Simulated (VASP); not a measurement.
# HfN (rocksalt type) (Fm-3m) in VASP: further runs

HfN (rocksalt type) is run at these levels: LDA; tasks: single point.

All numbers are computed with VASP 6.6.1; they aren't measurements. Logs are shortened: lines on timing, memory, paths and dates and some standing lists are left out, and cuts for length are marked.

## Step 1: The cell of the first run

Symmetry: Fm-3m, No. 225, cubic system. The conventional cell has a = 4.468 Å, b = 4.468 Å, c = 4.468 Å, α = 90.00°, β = 90.00°, γ = 90.00°. Hf (site symmetry m-3m) has 6 N at 2.23 Å within 3.0 Å. N (site symmetry m-3m) has 6 Hf at 2.23 Å within 3.0 Å.

## Step 2: Single point, LDA (11.15 Å³/atom)

File INCAR:

```
SYSTEM = HfN
PREC = Accurate ; ENCUT = 600
EDIFF = 1E-6 ; ISMEAR = -1
SIGMA = 0.1 ; LREAL = .FALSE.
LASPH = .TRUE. ; NELM = 120
ALGO = Normal ; ISIF = 2
LWAVE = .FALSE. ; LCHARG = .FALSE.
NBANDS = 14 ; GGA_COMPAT = .FALSE.
```

File KPOINTS:

```
regular mesh
0
G
  15 15 15
  0 0 0
```

File POSCAR:

```
HfN
1.0
    0.0000000000      2.2341085613      2.2341085613
    2.2341085613      0.0000000000      2.2341085613
    2.2341085613      2.2341085613      0.0000000000
Hf N
1 1
Direct
    0.0000000000      0.0000000000      0.0000000000
    0.5000000000      0.5000000000      0.5000000000
```

Potentials or basis: VASP PAW LDA potentials, release 64 (Hf_pv, N).

Launch:

```
$ cat potpaw_LDA.64/Hf_pv/POTCAR potpaw_LDA.64/N/POTCAR > POTCAR
$ mpirun -np 1 vasp_std > vasp.out
```

OUTCAR:

```text
SYSTEM = HfN
   PREC = Accurate
   ENCUT = 600
   EDIFF = 1E-6
   ISMEAR = -1
   LREAL = .FALSE.
   LASPH = .TRUE.
   NELM = 120
   ISIF = 2

 ion  position               nearest neighbor table
   1  0.000  0.000  0.000-   2 2.23   2 2.23   2 2.23   2 2.23   2 2.23   2 2.23
   2  0.500  0.500  0.500-   1 2.23   1 2.23   1 2.23   1 2.23   1 2.23   1 2.23

  LATTYP: Found a face centered cubic cell.
 ALAT       =     4.4682171226

  Lattice vectors:

 A1 = (   0.0000000000,   2.2341085613,   2.2341085613)
 A2 = (   2.2341085613,   0.0000000000,   2.2341085613)
 A3 = (   2.2341085613,   2.2341085613,   0.0000000000)

Analysis of symmetry for initial positions (statically):
=====================================================================
 Subroutine PRICEL returns:
 Original cell was already a primitive cell.

 Routine SETGRP: Setting up the symmetry group for a
 face centered cubic supercell.

 Subroutine GETGRP returns: Found 48 space group operations
 (whereof 48 operations were pure point group operations)
 out of a pool of 48 trial point group operations.

The static configuration has the point symmetry O_h .

Analysis of symmetry for dynamics (positions and initial velocities):
=====================================================================
 Subroutine PRICEL returns:
 Original cell was already a primitive cell.

 Routine SETGRP: Setting up the symmetry group for a
 face centered cubic supercell.

 Subroutine GETGRP returns: Found 48 space group operations
 (whereof 48 operations were pure point group operations)
 out of a pool of 48 trial point group operations.

The dynamic configuration has the point symmetry O_h .

 Subroutine INISYM returns: Found 48 space group operations
 (whereof 48 operations are pure point group operations),
 and found     1 'primitive' translations

----------------------------------------------------------------------------------------

                                     Primitive cell

  volume of cell :      22.3019

  direct lattice vectors                    reciprocal lattice vectors
     0.000000000  2.234108561  2.234108561    -0.223802911  0.223802911  0.223802911
     2.234108561  0.000000000  2.234108561     0.223802911 -0.223802911  0.223802911
     2.234108561  2.234108561  0.000000000     0.223802911  0.223802911 -0.223802911

  length of vectors
     3.159506627  3.159506627  3.159506627     0.387638013  0.387638013  0.387638013

  position of ions in fractional coordinates (direct lattice)
     0.000000000  0.000000000  0.000000000
     0.500000000  0.500000000  0.500000000

  ion indices of the primitive-cell ions
   primitive index   ion index
                 1           1
                 2           2

----------------------------------------------------------------------------------------

 KPOINTS: regular mesh

Automatic generation of k-mesh.
 Grid dimensions read from file:
 generate k-points for:   15   15   15

 Generating k-lattice:

  Cartesian coordinates                     Fractional coordinates (reciprocal lattice)
    -0.014920194  0.014920194  0.014920194     0.066666667  0.000000000  0.000000000
     0.014920194 -0.014920194  0.014920194     0.000000000  0.066666667  0.000000000
     0.014920194  0.014920194 -0.014920194     0.000000000  0.000000000  0.066666667

  Length of vectors
     0.025842534  0.025842534  0.025842534

  Shift w.r.t. Gamma in fractional coordinates (k-lattice)
     0.000000000  0.000000000  0.000000000

 Subroutine IBZKPT returns following result:
 ===========================================

 Found    120 irreducible k-points:

 Following reciprocal coordinates:
            Coordinates               Weight
  0.000000  0.000000  0.000000      1.000000
  0.066667  0.000000  0.000000      8.000000
  0.133333  0.000000  0.000000      8.000000
  0.200000  0.000000  0.000000      8.000000
  0.266667  0.000000  0.000000      8.000000
  0.333333  0.000000  0.000000      8.000000
[... 16 lines left out ...]
  0.133333  0.133333  0.000000      6.000000
  0.200000  0.133333  0.000000     24.000000
 [... further k-points ...]
   k-points           NKPTS =    120   k-points in BZ     NKDIM =    120   number of bands    NBANDS=     14
   number of dos      NEDOS =    301   number of ions     NIONS =      2
   total plane-waves  NPLWV =  21952
   dimension x,y,z NGX =    28 NGY =   28 NGZ =   28
   dimension x,y,z NGXF=    56 NGYF=   56 NGZF=   56
   ions per type =               1   1
   NGX,Y,Z   is equivalent  to a cutoff of  14.73, 14.73, 14.73 a.u.
   NGXF,Y,Z  is equivalent  to a cutoff of  29.47, 29.47, 29.47 a.u.
 SYSTEM =  HfN
   PREC   = accura    normal or accurate (medium, high low for compatibility)
   ISTART =      0    job   : 0-new  1-cont  2-samecut
   ICHARG =      2    charge: 1-file 2-atom 10-const
   ISPIN  =      1    spin polarized calculation?
   LNONCOLLINEAR =      F non collinear calculations
   LSORBIT =      F    spin-orbit coupling
   LASPH  =      T    aspherical Exc in radial PAW
   ENCUT  =  600.0 eV  44.10 Ry    6.64 a.u.   6.31  6.31  6.31*2*pi/ulx,y,z
   NELM   =    120;   NELMIN=  2; NELMDL= -5     # of ELM steps
   EDIFF  = 0.1E-05   stopping-criterion for ELM
   LREAL  =      F    real-space projection
   EDIFFG = 0.1E-04   stopping-criterion for IOM
   NSW    =      0    number of steps for IOM
   IBRION =     -1    ionic relax: 0-MD 1-quasi-New 2-CG
   NFREE  =      0    steps in history (QN), initial steepest desc. (CG)
   ISIF   =      2    stress and relaxation
   ISYM   =      2    0-nonsym 1-usesym 2-fastsym
   POTIM  = 0.5000    time-step for ionic-motion
   TEBEG  =    0.0;   TEEND  =   0.0 temperature during run
   PSTRESS=    0.0 pullay stress
   NELECT =      15.0000    total number of electrons
   NUPDOWN=      -1.0000    fix difference up-down
   EMIN   =  10.00;   EMAX   =-10.00  energy-range for DOS
   EFERMI =   0.00;   METHOD = LEGACY
   ISMEAR =    -1;   SIGMA  =   0.10  broadening in eV -4-tet -1-fermi 0-gaus
   EFERMI_NEDOS =   21; number of points for ismear=-14 and -15
   IALGO  =     38    algorithm
   IMIX   =      4    mixing-type and parameters
     AMIX     =   0.40;   BMIX     =  1.00
     AMIX_MAG =   1.60;   BMIX_MAG =  1.00
  volume/ion in A,a.u.               =      11.15        75.25
  Fermi-wavevector in a.u.,A,eV,Ry     =   1.434358  2.710544 27.992404  2.057384
  Thomas-Fermi vector in A             =   2.553776
   LORBIT       =      0    0 simple, 1 ext, 2 COOP (PROOUT), +10 PAW based schemes
   GGA     = CA    functional components
   LHFCALC =     F    Hartree Fock is set to
   AEXX    =    0.0000 exact exchange contribution
   IVDW    =     0    specifies the selected vdW correction
   LEPSILON=     F    determine dielectric tensor
   LRPA    =     F    only Hartree local field effects (RPA)
 non-spin polarized calculation
  energy-cutoff  :      600.00
  volume of cell :       22.30
 maximum number of plane-waves:       756
 NGX is ok and might be reduce to    28

 number of electron      15.0000001 magnetization

 Free energy of the ion-electron system (eV)
  ---------------------------------------------------
  ext. energy  EPLUGINS =         0.00000000
  ---------------------------------------------------
  free energy    TOTEN  =       -23.88002028 eV

  energy without entropy =      -23.86079576  energy(sigma->0) =      -23.87040802

 E-fermi :   8.4957     XC(G=0): -13.1519

 val. band max:        8.4856692570   @ k =   0.2667   0.0667   0.0000
 cond. band min:       8.5267871352   @ k =   0.0667   0.0667   0.0000
 fundamental gap:      0.0411178782
 Fermi energy:         8.4956792543

 k-point     1 :       0.0000    0.0000    0.0000
  band No.  band energies     occupation
      1     -22.3061      2.00000
      2     -22.3061      2.00000
      3     -22.3061      2.00000
      4      -8.9302      2.00000
      5       5.5105      2.00000
      6       5.5105      2.00000
      7       5.5105      2.00000
      8       8.0887      1.96642
      9       8.0887      1.96642
     10       8.0887      1.96642
     11      10.4889      0.00000
     12      10.4889      0.00000
     13      10.8151      0.00000
     14      18.2278      0.00000

 k-point     2 :       0.0667    0.0000    0.0000
  band No.  band energies     occupation
      1     -22.3597      2.00000
      2     -22.3104      2.00000
      3     -22.3104      2.00000
      4      -8.8167      2.00000
      5       5.0477      2.00000
      6       5.2237      2.00000
      7       5.2237      2.00000
      8       8.2322      1.86611
      9       8.2493      1.84308
     10       8.2493      1.84308
     11      10.8580      0.00000
     12      10.8580      0.00000
     13      11.1305      0.00000
     14      18.5900      0.00000

 k-point     3 :       0.1333    0.0000    0.0000
  band No.  band energies     occupation
      1     -22.5078      2.00000
      2     -22.3225      2.00000
      3     -22.3225      2.00000
      4      -8.4934      2.00000
      5       4.0340      2.00000
      6       4.5845      2.00000
      7       4.5845      2.00000
      8       8.4786      1.08540
      9       8.6648      0.31126
     10       8.6648      0.31126
     11      11.7962      0.00000
     12      11.7962      0.00000
     13      11.9248      0.00000
     14      19.5884      0.00000
[... 324 lines left out ...]
 k-point    23 :       0.1333    0.1333    0.0000
  band No.  band energies     occupation
      1     -22.4956      2.00000
      2     -22.3658      2.00000
      3     -22.3658      2.00000
      4      -8.3932      2.00000
      5       3.2086      2.00000
      6       4.9745      2.00000
      7       4.9745      2.00000
      8       7.2273      1.99999
      9       9.5555      0.00005
     10       9.5555      0.00005
     11      10.7963      0.00000
     12      11.1146      0.00000
     13      13.7947      0.00000
     14      20.0067      0.00000

 k-point    24 :       0.2000    0.1333    0.0000
  band No.  band energies     occupation
      1     -22.6295      2.00000
      2     -22.3946      2.00000
      3     -22.3833      2.00000
      4      -8.0879      2.00000
      5       2.5186      2.00000
      6       4.5325      2.00000
      7       4.6619      2.00000
      8       7.1347      2.00000
      9      10.1166      0.00000
     10      10.1447      0.00000
     11      11.3228      0.00000
     12      11.6232      0.00000
     13      14.9114      0.00000
     14      19.9994      0.00000

 [... further k-points ...]

------------------------ aborting loop because EDIFF is reached ----------------------------------------

  FORCE on cell =-STRESS in cart. coord.  units (eV):
  Direction    XX          YY          ZZ          XY          YZ          ZX
  --------------------------------------------------------------------------------------
  -------------------------------------------------------------------------------------
  Total       -0.1742241     -0.1742241     -0.1742241     -0.0000000      0.0000000      0.0000000
  in kB      -12.5163013    -12.5163013    -12.5163013     -0.0000000      0.0000000      0.0000000
  external PRESSURE =     -12.5163013 kB  Pullay stress =       0.0000000 kB

 VOLUME and BASIS-vectors are now :
 -----------------------------------------------------------------------------
  energy-cutoff  :      600.00
  volume of cell :       22.30
      direct lattice vectors                 reciprocal lattice vectors
     0.000000000  2.234108561  2.234108561    -0.223802911  0.223802911  0.223802911
     2.234108561  0.000000000  2.234108561     0.223802911 -0.223802911  0.223802911
     2.234108561  2.234108561  0.000000000     0.223802911  0.223802911 -0.223802911

 POSITION                                       TOTAL-FORCE (eV/Angst)
 -----------------------------------------------------------------------------------
      0.00000      0.00000      0.00000         0.000000      0.000000      0.000000
      2.23411      2.23411      2.23411        -0.000000     -0.000000     -0.000000
 -----------------------------------------------------------------------------------
    total drift:                                0.000000      0.000000      0.000000

  FREE ENERGIE OF THE ION-ELECTRON SYSTEM (eV)
  ---------------------------------------------------
  free  energy   TOTEN  =       -23.8800202848 eV

  energy  without entropy=      -23.8607957648  energy(sigma->0) =      -23.87040802
```

It took 54 s on 1 thread of Intel Xeon (Emerald Rapids), shared host; peak memory 0.18 GiB.

What came out:

| Property | Result |
| --- | --- |
| Free energy | -23.8800 eV |
| Pressure | -1.3 GPa |
| Band gap on the k mesh | zero (an odd number of electrons rules out a gap without spin polarisation) |

Levels at points of the mesh, in eV from the Fermi level:
```tsv
k point	band 4	band 5	band 6	band 7	band 8	band 9	band 10	band 11	band 12	band 13
(0.00, 0.00, 0.00)	-17.43	-2.99	-2.99	-2.99	-0.41	-0.41	-0.41	1.99	1.99	2.32
```

Caveat: spin-orbit coupling is left out, which moves the levels of the heavy elements; an odd number of electrons without spin polarisation forces a metal; a magnetic or distorted state may lie lower.

## Step 3: Single point, LDA (7.14 Å³/atom)

This run uses another cell than the first one, of 7.14 Å³/atom.

File INCAR:

```
SYSTEM = HfN
PREC     = Accurate       ! precision mode
ENCUT    = 600            ! plane-wave cutoff, eV
EDIFF    = 1E-6           ! SCF threshold, eV
ISMEAR   = -1             ! smearing method
SIGMA    = 0.1            ! smearing width, eV
LREAL    = .FALSE.        ! projectors in reciprocal space
LASPH    = .TRUE.         ! aspherical terms in the spheres
NELM     = 120            ! most SCF steps
ALGO     = Normal         ! electronic algorithm
ISIF     = 2              ! what is computed and relaxed
LWAVE    = .FALSE.        ! write WAVECAR
LCHARG   = .FALSE.        ! write CHGCAR
GGA      = CA             ! functional
NBANDS   = 14             ! bands
GGA_COMPAT= .FALSE.
```

File KPOINTS:

```
Automatic mesh
0
G
  15 15 15
  0 0 0
```

File POSCAR:

```
HfN
1.0
    0.0000000000      1.9252963944      1.9252963944
    1.9252963944      0.0000000000      1.9252963944
    1.9252963944      1.9252963944      0.0000000000
Hf N
1 1
Direct
    0.0000000000      0.0000000000      0.0000000000
    0.5000000000      0.5000000000      0.5000000000
```

Potentials or basis: VASP PAW LDA potentials, release 64 (Hf_pv, N).

Launch:

```
$ cat potpaw_LDA.64/Hf_pv/POTCAR potpaw_LDA.64/N/POTCAR > POTCAR
$ mpirun -np 1 vasp_std > vasp.out
```

It took 21 s on 1 thread of Intel Xeon (Emerald Rapids), shared host; peak memory 0.16 GiB.

The run converged. Its results:

```
Free energy            : -17.9865 eV
Pressure               : 349.4 GPa
Band gap on the k mesh : zero (an odd number of electrons rules out a gap without spin polarisation)
```

Levels at points of the mesh, in eV from the Fermi level:
| k point | band 6 | band 7 | band 8 | band 9 | band 10 | band 11 |
| --- | --- | --- | --- | --- | --- | --- |
| (0.00, 0.00, 0.00) | -3.16 | -3.16 | -0.89 | -0.89 | -0.89 | 3.26 |

Caveat: the cell stands under pressure; spin-orbit coupling is left out, which moves the levels of the heavy elements; an odd number of electrons without spin polarisation forces a metal; a magnetic or distorted state may lie lower.

## Step 4: Single point, LDA (6.13 Å³/atom)

This run uses another cell than the first one, of 6.13 Å³/atom.

File INCAR:

```
SYSTEM = HfN
PREC = Accurate
ENCUT = 600
EDIFF = 1E-6
ISMEAR = -1
SIGMA = 0.1
LREAL = .False.
LASPH = .True.
NELM = 120
ALGO = Normal
ISIF = 2
LWAVE = .False.
LCHARG = .False.
GGA = CA
NBANDS = 14
GGA_COMPAT = .False.
```

File KPOINTS:

```
Automatic mesh
0
Gamma
  15 15 15
  0 0 0
```

File POSCAR:

```
HfN
1.0
    0.0000000000      1.8304526651      1.8304526651
    1.8304526651      0.0000000000      1.8304526651
    1.8304526651      1.8304526651      0.0000000000
Hf N
1 1
Direct
    0.0000000000      0.0000000000      0.0000000000
    0.5000000000      0.5000000000      0.5000000000
```

Launch:

```
$ cat potpaw_LDA.64/Hf_pv/POTCAR potpaw_LDA.64/N/POTCAR > POTCAR
$ mpirun -np 1 vasp_std > vasp.out
```

It took 19 s on 1 thread of Intel Xeon 8481C, shared host; peak memory 0.15 GiB.

The run converged, but its numbers aren't listed here, since they failed a check.

Caveat: the cell stands under pressure; spin-orbit coupling is left out, which moves the levels of the heavy elements; an odd number of electrons without spin polarisation forces a metal; a magnetic or distorted state may lie lower.

## Step 5: Single point, LDA (9.81 Å³/atom)

This run uses another cell than the first one, of 9.81 Å³/atom.

File INCAR:

```
SYSTEM = HfN
PREC = Accurate ; ENCUT = 600
EDIFF = 1E-6 ; ISMEAR = -1
SIGMA = 0.1 ; LREAL = .False.
LASPH = .True. ; NELM = 120
ALGO = Normal ; ISIF = 2
LWAVE = .False. ; LCHARG = .False.
NBANDS = 14 ; GGA_COMPAT = .False.
```

File KPOINTS:

```
regular mesh
0
Gamma
  15 15 15
  0 0 0
```

File POSCAR:

```
HfN
1.0
    0.0000000000      2.1409104247      2.1409104247
    2.1409104247      0.0000000000      2.1409104247
    2.1409104247      2.1409104247      0.0000000000
Hf N
1 1
Direct
    0.0000000000      0.0000000000      0.0000000000
    0.5000000000      0.5000000000      0.5000000000
```

Launch:

```
$ cat potpaw_LDA.64/Hf_pv/POTCAR potpaw_LDA.64/N/POTCAR > POTCAR
$ mpirun -np 1 vasp_std > vasp.out
```

Wall time 52 s (1 thread of AMD EPYC (Zen 3), shared host); peak memory 0.13 GiB.

It converged, with:

```yaml
Free_energy: -23.5172 eV
Pressure: 49.8 GPa
Band_gap_on_the_k_mesh: zero (an odd number of electrons rules out a gap without spin polarisation)
```

Levels at points of the mesh, in eV from the Fermi level:
| k point | band 6 | band 7 | band 8 | band 9 | band 10 | band 11 |
| --- | --- | --- | --- | --- | --- | --- |
| (0.00, 0.00, 0.00) | -3.11 | -3.11 | -0.51 | -0.51 | -0.51 | 2.32 |

Caveat: the cell stands under pressure; spin-orbit coupling is left out, which moves the levels of the heavy elements; an odd number of electrons without spin polarisation forces a metal; a magnetic or distorted state may lie lower.

## Step 6: Overview

```csv
cell,gap on the mesh (eV),pressure (GPa)
"a = 3.160 Å, angles 60.0°, 2 atoms",none,-1.3
"a = 2.723 Å, angles 60.0°, 2 atoms",none,349.4
"a = 3.028 Å, angles 60.0°, 2 atoms",none,49.8
```

Alike in all rows: task single point; level LDA; potentials or basis VASP PAW LDA potentials, release 64 (Hf_pv, N); no spin polarisation; k mesh 15 × 15 × 15; cutoff (eV) 600; smearing fermi-dirac 0.1 eV.

Caveats: spin-orbit coupling is left out, which moves the levels of the heavy elements; an odd number of electrons without spin polarisation forces a metal; a magnetic or distorted state may lie lower; the cell stands under pressure (at least some runs).

Absolute energies hang on the potentials; compare differences alone.

The gap in the log of VASP goes by the Fermi energy; the results here count the filled bands.